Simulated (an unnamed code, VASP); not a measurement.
**AlCu3 in VASP and in the unnamed code**

```
Cu Al
1.0
     3.70872    0.00000    0.00000
     0.00000    3.70872    0.00000
     0.00000    0.00000    3.70872
Cu Al
3 1
Cartesian
  0.0000 1.8544 1.8544
  1.8544 0.0000 1.8544
  1.8544 1.8544 0.0000
  0.0000 0.0000 0.0000
```

Change from the starting cell: volume scaled by 1.06.

Alike in both runs: task single point; functional PBEsol; k mesh 7 × 7 × 7; occupations fermi-dirac, width 0.05 eV; no spin polarisation.

|  | VASP | unnamed code |
| --- | --- | --- |
| version | VASP 6.6.1 | unnamed code |
| potentials or method | VASP PAW PBE potentials, release 64 (Cu, Al), cutoff 520 eV | all-electron LAPW, scalar-relativistic |

```csv
,VASP,unnamed code,unnamed code less VASP
gap on the k mesh at the Fermi level (eV),none,none,-
pressure (GPa),-7.6,-8.3,-0.72
```

VASP's potentials were made for PBE, not for PBEsol. A gap of «none» marks a metal or a gap that the smearing closes. The unnamed code ran all-electron here, and VASP with PAW potentials.

How long it took:

- unnamed code: 8 s of wall time on 2 threads of an Arm Neoverse V2, started by `dft run input.yaml --threads 2 --pin off --max-ram 8192MiB --backend cpu --events-out ev --progress --plain --runs-dir out`.

Each time is that of a single run on a shared host, so it is rough. A run may also have computed things that aren't shown. The unnamed code was a development build.
